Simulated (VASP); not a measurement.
# TmI4 (P6_3/mmc) in VASP: single point with PBE

Aim: the single point of TmI4 with PBE.

All numbers are computed with VASP 6.6.1; they aren't measurements. Logs are shortened: lines on timing, memory, paths and dates and some standing lists are left out, and cuts for length are marked.

## Step 1: The cell of the first run

The structure is hexagonal, space group P6_3/mmc (No. 194). The conventional cell has a = 6.513 Å, b = 6.513 Å, c = 12.591 Å, α = 90.00°, β = 90.00°, γ = 120.00°. Within 4.8 Å of Tm (site symmetry -6m2) lie 9 I at 3.67 to 3.76 Å. I (site symmetry 2/m) has 6 I at 3.26 to 3.67 Å and 2 Tm at 3.67 Å within 4.3 Å. Within 4.8 Å of I (site symmetry -6m2) lie 6 I at 3.67 Å and 3 Tm at 3.76 Å.

The cell was generated, and may not be a known phase.

## Step 2: Single point, PBE

File INCAR:

```
  ALGO = Normal
  EDIFF = 1E-6
  ENCUT = 500
  GGA = PE
  GGA_COMPAT = False
  ISIF = 2
  ISMEAR = 0
  LASPH = True
  LCHARG = False
  LMAXMIX = 6
  LREAL = False
  LWAVE = False
  NBANDS = 48
  NELM = 200
  PREC = Accurate
  SIGMA = 0.2
```

File KPOINTS:

```
k-points
0
Gamma
  3 3 2
```

File POSCAR:

```
TmI4
1.0
    6.5132974895     -0.0000000030      0.0000000000
   -3.2566487422      5.6406810898      0.0000000000
    0.0000000000      0.0000000000     12.5907900463
Tm I
2 8
Direct
    0.3333333333      0.6666666667      0.2500000000
    0.6666666667      0.3333333333      0.7500000000
    0.5000000000      0.0000000000      0.0000000000
    0.0000000000      0.5000000000      0.0000000000
    0.5000000000      0.5000000000      0.0000000000
    0.5000000000      0.0000000000      0.5000000000
    0.0000000000      0.5000000000      0.5000000000
    0.5000000000      0.5000000000      0.5000000000
    0.3333333333      0.6666666667      0.7500000000
    0.6666666667      0.3333333333      0.2500000000
```

Potentials or basis: VASP PAW PBE potentials, release 64 (Tm_3, I), 4f in core.

Launch:

```
$ cat potpaw_PBE.64/Tm_3/POTCAR potpaw_PBE.64/I/POTCAR > POTCAR
$ mpirun -np 1 vasp_std > vasp.out
```

OUTCAR:

```text
EDIFF = 1E-6
   ENCUT = 500
   GGA = PE
   ISIF = 2
   ISMEAR = 0
   LASPH = True
   LREAL = False
   NELM = 200
   PREC = Accurate

 ion  position               nearest neighbor table
   1  0.333  0.667  0.250-   4 3.67   7 3.67   6 3.67   3 3.67   5 3.67   8 3.67
   2  0.667  0.333  0.750-   4 3.67   7 3.67   6 3.67   3 3.67   5 3.67   8 3.67
   3  0.500  0.000  0.000-   4 3.26   4 3.26   5 3.26   5 3.26   1 3.67   2 3.67
   4  0.000  0.500  0.000-   3 3.26   3 3.26   5 3.26   5 3.26   1 3.67   2 3.67
   5  0.500  0.500  0.000-   4 3.26   4 3.26   3 3.26   3 3.26   1 3.67   2 3.67
   6  0.500  0.000  0.500-   7 3.26   7 3.26   8 3.26   8 3.26   1 3.67   2 3.67
   7  0.000  0.500  0.500-   6 3.26   6 3.26   8 3.26   8 3.26   1 3.67   2 3.67
   8  0.500  0.500  0.500-   7 3.26   7 3.26   6 3.26   6 3.26   1 3.67   2 3.67
   9  0.333  0.667  0.750-
  10  0.667  0.333  0.250-

  LATTYP: Found a hexagonal cell.
 ALAT       =     6.5132974895
 C/A-ratio  =     1.9330899697

  Lattice vectors:

 A1 = (   6.5132974895,  -0.0000000030,   0.0000000000)
 A2 = (  -3.2566487422,   5.6406810898,   0.0000000000)
 A3 = (   0.0000000000,   0.0000000000,  12.5907900463)

Analysis of symmetry for initial positions (statically):
=====================================================================
 Subroutine PRICEL returns:
 Original cell was already a primitive cell.

 Routine SETGRP: Setting up the symmetry group for a
 hexagonal supercell.

 Subroutine GETGRP returns: Found 24 space group operations
 (whereof 12 operations were pure point group operations)
 out of a pool of 24 trial point group operations.

The static configuration has the point symmetry D_3d.
 The point group associated with its full space group is D_6h.

Analysis of symmetry for dynamics (positions and initial velocities):
=====================================================================
 Subroutine PRICEL returns:
 Original cell was already a primitive cell.

 Routine SETGRP: Setting up the symmetry group for a
 hexagonal supercell.

 Subroutine GETGRP returns: Found 24 space group operations
 (whereof 12 operations were pure point group operations)
 out of a pool of 24 trial point group operations.

The dynamic configuration has the point symmetry D_3d.
 The point group associated with its full space group is D_6h.

 Subroutine INISYM returns: Found 24 space group operations
 (whereof 12 operations are pure point group operations),
 and found     1 'primitive' translations

----------------------------------------------------------------------------------------

                                     Primitive cell

  volume of cell :     462.5785

  direct lattice vectors                    reciprocal lattice vectors
     6.513297490 -0.000000003  0.000000000     0.153532063  0.088641778  0.000000000
    -3.256648742  5.640681090  0.000000000     0.000000000  0.177283556  0.000000000
     0.000000000  0.000000000 12.590790046     0.000000000  0.000000000  0.079423134

  length of vectors
     6.513297490  6.513297490 12.590790046     0.177283556  0.177283556  0.079423134

  position of ions in fractional coordinates (direct lattice)
     0.333333333  0.666666667  0.250000000
     0.666666667  0.333333333  0.750000000
     0.500000000  0.000000000  0.000000000
     0.000000000  0.500000000  0.000000000
     0.500000000  0.500000000  0.000000000
     0.500000000  0.000000000  0.500000000
     0.000000000  0.500000000  0.500000000
     0.500000000  0.500000000  0.500000000
     0.333333333  0.666666667  0.750000000
     0.666666667  0.333333333  0.250000000

  ion indices of the primitive-cell ions
   primitive index   ion index
                 1           1
                 2           2
                 3           3
                 4           4
                 5           5
                 6           6
                 7           7
                 8           8
                 9           9
                10          10

----------------------------------------------------------------------------------------

 KPOINTS: k-points

Automatic generation of k-mesh.
 Grid dimensions read from file:
 generate k-points for:    3    3    2

 Generating k-lattice:

  Cartesian coordinates                     Fractional coordinates (reciprocal lattice)
     0.051177354  0.029547259  0.000000000     0.333333333  0.000000000  0.000000000
     0.000000000  0.059094519  0.000000000     0.000000000  0.333333333  0.000000000
     0.000000000  0.000000000  0.039711567     0.000000000  0.000000000  0.500000000

  Length of vectors
     0.059094519  0.059094519  0.039711567

  Shift w.r.t. Gamma in fractional coordinates (k-lattice)
     0.000000000  0.000000000  0.000000000

 Subroutine IBZKPT returns following result:
 ===========================================

 Found      6 irreducible k-points:

 Following reciprocal coordinates:
            Coordinates               Weight
  0.000000  0.000000  0.000000      1.000000
  0.333333  0.000000  0.000000      6.000000
  0.333333  0.333333  0.000000      2.000000
  0.000000  0.000000  0.500000      1.000000
  0.333333  0.000000  0.500000      6.000000
  0.333333  0.333333  0.500000      2.000000
   k-points           NKPTS =      6   k-points in BZ     NKDIM =      6   number of bands    NBANDS=     48
   number of dos      NEDOS =    301   number of ions     NIONS =     10
   total plane-waves  NPLWV = 221184
   dimension x,y,z NGX =    48 NGY =   48 NGZ =   96
   dimension x,y,z NGXF=    96 NGYF=   96 NGZF=  192
   ions per type =               2   8
   NGX,Y,Z   is equivalent  to a cutoff of  12.25, 12.25, 12.68 a.u.
   NGXF,Y,Z  is equivalent  to a cutoff of  24.50, 24.50, 25.35 a.u.
 SYSTEM =  unknown system
   PREC   = accura    normal or accurate (medium, high low for compatibility)
   ISTART =      0    job   : 0-new  1-cont  2-samecut
   ICHARG =      2    charge: 1-file 2-atom 10-const
   ISPIN  =      1    spin polarized calculation?
   LNONCOLLINEAR =      F non collinear calculations
   LSORBIT =      F    spin-orbit coupling
   LASPH  =      T    aspherical Exc in radial PAW
   ENCUT  =  500.0 eV  36.75 Ry    6.06 a.u.  11.88 11.88 22.96*2*pi/ulx,y,z
   NELM   =    200;   NELMIN=  2; NELMDL= -5     # of ELM steps
   EDIFF  = 0.1E-05   stopping-criterion for ELM
   LREAL  =      F    real-space projection
   EDIFFG = 0.1E-04   stopping-criterion for IOM
   NSW    =      0    number of steps for IOM
   IBRION =     -1    ionic relax: 0-MD 1-quasi-New 2-CG
   NFREE  =      0    steps in history (QN), initial steepest desc. (CG)
   ISIF   =      2    stress and relaxation
   ISYM   =      2    0-nonsym 1-usesym 2-fastsym
   POTIM  = 0.5000    time-step for ionic-motion
   TEBEG  =    0.0;   TEEND  =   0.0 temperature during run
   PSTRESS=    0.0 pullay stress
   NELECT =      74.0000    total number of electrons
   NUPDOWN=      -1.0000    fix difference up-down
   EMIN   =  10.00;   EMAX   =-10.00  energy-range for DOS
   EFERMI =   0.00;   METHOD = LEGACY
   ISMEAR =     0;   SIGMA  =   0.20  broadening in eV -4-tet -1-fermi 0-gaus
   EFERMI_NEDOS =   21; number of points for ismear=-14 and -15
   IALGO  =     38    algorithm
   IMIX   =      4    mixing-type and parameters
     AMIX     =   0.40;   BMIX     =  1.00
     AMIX_MAG =   1.60;   BMIX_MAG =  1.00
  volume/ion in A,a.u.               =      46.26       312.16
  Fermi-wavevector in a.u.,A,eV,Ry     =   0.888704  1.679406 10.745800  0.789794
  Thomas-Fermi vector in A             =   2.010168
   LORBIT       =      0    0 simple, 1 ext, 2 COOP (PROOUT), +10 PAW based schemes
   GGA     = PE    functional components
   LHFCALC =     F    Hartree Fock is set to
   AEXX    =    0.0000 exact exchange contribution
   IVDW    =     0    specifies the selected vdW correction
   LEPSILON=     F    determine dielectric tensor
   LRPA    =     F    only Hartree local field effects (RPA)
 non-spin polarized calculation
 Gauss-broadening in eV      SIGMA  =   0.20
  energy-cutoff  :      500.00
  volume of cell :      462.58
 maximum number of plane-waves:     11818
 NGX is ok and might be reduce to    48
   NGX = 23   NGY = 23   NGZ = 45

 number of electron      73.9999983 magnetization

 Free energy of the ion-electron system (eV)
  ---------------------------------------------------
  ext. energy  EPLUGINS =         0.00000000
  ---------------------------------------------------
  free energy    TOTEN  =       -20.49522906 eV

  energy without entropy =      -20.38935621  energy(sigma->0) =      -20.44229264

 E-fermi :   3.1300     XC(G=0):  -7.5161

 val. band max:        3.0623102498   @ k =   0.0000   0.0000   0.0000
 cond. band min:       3.1741980118   @ k =   0.3333   0.0000   0.5000
 fundamental gap:      0.1118877620
 Fermi energy:         3.1299902431

 k-point     1 :       0.0000    0.0000    0.0000
  band No.  band energies     occupation
      1     -25.4928      2.00000
      2     -25.4928      2.00000
      3     -25.4928      2.00000
      4     -25.4928      2.00000
      5     -25.3928      2.00000
      6     -25.3927      2.00000
[... 40 lines left out ...]
     47       4.4586      0.00000
     48       4.8381      0.00000

 k-point     2 :       0.3333    0.0000    0.0000
  band No.  band energies     occupation
      1     -25.4929      2.00000
      2     -25.4929      2.00000
      3     -25.4928      2.00000
      4     -25.4928      2.00000
      5     -25.3927      2.00000
      6     -25.3927      2.00000
[... 40 lines left out ...]
     47       4.1851      0.00000
     48       4.2191      0.00000

 k-point     3 :       0.3333    0.3333    0.0000
  band No.  band energies     occupation
      1     -25.4929      2.00000
      2     -25.4929      2.00000
      3     -25.4929      2.00000
      4     -25.4929      2.00000
      5     -25.3927      2.00000
      6     -25.3927      2.00000
[... 40 lines left out ...]
     47       3.9889      0.00000
     48       4.4166      0.00000

 k-point     4 :       0.0000    0.0000    0.5000
  band No.  band energies     occupation
      1     -25.4928      2.00000
      2     -25.4928      2.00000
      3     -25.4928      2.00000
      4     -25.4928      2.00000
      5     -25.3927      2.00000
      6     -25.3927      2.00000
[... 40 lines left out ...]
     47       4.3831      0.00000
     48       4.3831      0.00000

 k-point     5 :       0.3333    0.0000    0.5000
  band No.  band energies     occupation
      1     -25.4929      2.00000
      2     -25.4929      2.00000
      3     -25.4928      2.00000
      4     -25.4928      2.00000
      5     -25.3927      2.00000
      6     -25.3927      2.00000
[... 40 lines left out ...]
     47       4.3146      0.00000
     48       4.3147      0.00000

 k-point     6 :       0.3333    0.3333    0.5000
  band No.  band energies     occupation
      1     -25.4929      2.00000
      2     -25.4929      2.00000
      3     -25.4929      2.00000
      4     -25.4929      2.00000
      5     -25.3927      2.00000
      6     -25.3927      2.00000
[... 40 lines left out ...]
     47       4.3173      0.00000
     48       4.3173      0.00000

------------------------ aborting loop because EDIFF is reached ----------------------------------------

  FORCE on cell =-STRESS in cart. coord.  units (eV):
  Direction    XX          YY          ZZ          XY          YZ          ZX
  --------------------------------------------------------------------------------------
  -------------------------------------------------------------------------------------
  Total        0.4375382      0.4375382      2.2579546     -0.0000000      0.0000000      0.0000000
  in kB        1.5154484      1.5154484      7.8206047     -0.0000000      0.0000000      0.0000000
  external PRESSURE =       3.6171672 kB  Pullay stress =       0.0000000 kB

 VOLUME and BASIS-vectors are now :
 -----------------------------------------------------------------------------
  energy-cutoff  :      500.00
  volume of cell :      462.58
      direct lattice vectors                 reciprocal lattice vectors
     6.513297490 -0.000000003  0.000000000     0.153532063  0.088641778  0.000000000
    -3.256648742  5.640681090  0.000000000     0.000000000  0.177283556  0.000000000
     0.000000000  0.000000000 12.590790046     0.000000000  0.000000000  0.079423134

 POSITION                                       TOTAL-FORCE (eV/Angst)
 -----------------------------------------------------------------------------------
      0.00000      3.76045      3.14770        -0.000000     -0.000000      0.000000
      3.25665      1.88023      9.44309         0.000000     -0.000000      0.000000
      3.25665     -0.00000      0.00000         0.000000     -0.000000      0.000000
     -1.62832      2.82034      0.00000         0.000000     -0.000000      0.000000
      1.62832      2.82034      0.00000         0.000000     -0.000000      0.000000
      3.25665     -0.00000      6.29540         0.000000     -0.000000      0.000000
     -1.62832      2.82034      6.29540         0.000000     -0.000000      0.000000
      1.62832      2.82034      6.29540         0.000000     -0.000000      0.000000
      0.00000      3.76045      9.44309         0.000000      0.000000      0.000000
      3.25665      1.88023      3.14770        -0.000000      0.000000      0.000000
 -----------------------------------------------------------------------------------
    total drift:                               -0.000000      0.000000      0.000000

  FREE ENERGIE OF THE ION-ELECTRON SYSTEM (eV)
  ---------------------------------------------------
  free  energy   TOTEN  =       -20.4952290596 eV

  energy  without entropy=      -20.3893562150  energy(sigma->0) =      -20.44229264
```

Run time: 2.5 min. Hardware: 1 thread of Intel Xeon Platinum 8488C (Sapphire Rapids), shared host; peak memory 0.52 GiB.

What came out:

```
Free energy            : -20.4952 eV
Pressure               : 0.4 GPa
Band gap on the k mesh : zero (bands 37 and 38 overlap by 1.30 eV)
```

Levels at points of the mesh, in eV from the Fermi level:
```csv
k point,band 33,band 34,band 35,band 36,band 37,band 38,band 39,band 40
"(0.00, 0.00, 0.00)",-0.61,-0.17,-0.16,-0.07,0.36,0.47,0.47,0.49
"(0.00, 0.00, 0.50)",-0.48,-0.48,-0.16,-0.16,0.45,0.45,0.45,0.45
```

Caveat: the k points lie up to 0.37 Å⁻¹ apart, too coarse for converged energies and pressures of a metal; spin-orbit coupling is left out, which moves the levels of the heavy elements; the 4f electrons are frozen in the core, so they carry no moment and show no levels; the run has no spin polarisation.

The gap in the log of VASP goes by the Fermi energy; the results here count the filled bands.